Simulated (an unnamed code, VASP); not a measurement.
One calculation of Mg2Ge3N, two programs

Contents of INCAR:

```
SYSTEM = Mg2Ge3N
PREC = Accurate
ENCUT = 600
EDIFF = 1E-6
ISMEAR = 0
SIGMA = 0.1
LREAL = .False.
LASPH = .True.
NELM = 80
ALGO = Normal
ISIF = 3
LWAVE = .False.
LCHARG = .False.
GGA = PE
IBRION = 2
NSW = 100
EDIFFG = -0.01
```

The input KPOINTS:

```
Automatic mesh
0
Gamma
  12 12 4
  0 0 0
```

Contents of POSCAR:

```
Mg2Ge3N
1.0
    3.2268857060      0.0000000000      0.0000000000
   -1.6134428530      2.7945649965      0.0000000000
    0.0000000000      0.0000000000     11.3256925500
Mg Ge N
2 3 1
Direct
    0.6666666667      0.3333333333      0.3128399018
    0.3333333333      0.6666666667      0.6871600982
    0.6666666667      0.3333333333      0.8828997635
    0.3333333333      0.6666666667      0.1171002365
    0.0000000000      0.0000000000      0.5000000000
    0.0000000000      0.0000000000      0.0000000000
```

Input for the unnamed code:

```yaml
crystal:
  lattice:
    - [3.226885706, 0.0, 0.0]
    - [-1.613442853, 2.7945649965, 0.0]
    - [0.0, 0.0, 11.32569255]
  atoms:
    - { symbol: Mg, position: [0.6666666667, 0.3333333333, 0.3128399018] }
    - { symbol: Mg, position: [0.3333333333, 0.6666666667, 0.6871600982] }
    - { symbol: Ge, position: [0.6666666667, 0.3333333333, 0.8828997635] }
    - { symbol: Ge, position: [0.3333333333, 0.6666666667, 0.1171002365] }
    - { symbol: Ge, position: [0.0, 0.0, 0.5] }
    - { symbol: "N", position: [0.0, 0.0, 0.0] }
basis:
  ecutwfc: 420
kpoints:
  mp_grid: { grid: [12, 12, 4] }
hamiltonian:
  xc: pbe
scf:
  occupations: { method: gaussian, width: 0.1 }
output:
  forces: true
  stress: true
  eigenvalues: true
  write_density: true
  write_potential: true
  elf: true
  volumetric_format: npy
relax:
  adjacent_minimum: "off"
  f_tol: 0.01
  max_steps: 80
  cell: { stress_tol: 0.05 }
```

Change from the starting cell: species swapped into the Li2AgF3 type (P-3m1, No. 164).

Alike in both runs: task relaxation of cell and atoms; functional PBE; k mesh 12 × 12 × 4; occupations gaussian, width 0.1 eV; no spin polarisation.

|  | VASP | unnamed code |
| --- | --- | --- |
| version | VASP 6.6.1 | unnamed code |
| potentials or method | VASP PAW PBE potentials, release 64 (Mg, Ge_d, N) | scalar-relativistic, plane waves, PAW |
| plane-wave cutoff (eV) | 600 | 420 |
| valence electrons in the cell | 51 | 67 |

|  | VASP | unnamed code | unnamed code less VASP |
| --- | --- | --- | --- |
| gap on the k mesh at the Fermi level, each at its own relaxed structure (eV) | none | none | - |
| relaxed volume (Å³/atom) | 17.07 | 17.08 | +0.003 |
| relaxed length of the cell vector where the two differ most in proportion (Å) | 12.100 | 12.133 | +0.0330 |

A gap of «none» marks a metal or a gap that the smearing closes. VASP's potentials hold 51 valence electrons a cell and the unnamed code's 67, so a difference there can come from the potentials and not from the codes.

Cost of the runs:

|  | unnamed code | VASP |
| --- | --- | --- |
| wall time | 293 s | not given |
| run on | 1 thread | 1 core |
| processor | Intel Xeon at 2.5 GHz (Skylake/Cascade Lake) | AMD EPYC 9R45 (Zen 5) |
| launch command | `dft run input.yaml --threads 1 --pin off --max-ram 2560MiB --backend cpu --events-out ev --progress --plain --runs-dir out` | `mpirun -np 1 vasp_std > vasp.out` |

Each run was timed once on a shared host, so it is rough. The unnamed code's time covers its whole relaxation, of 9 steps. The unnamed code was a development build. These times show the scale of the cost.
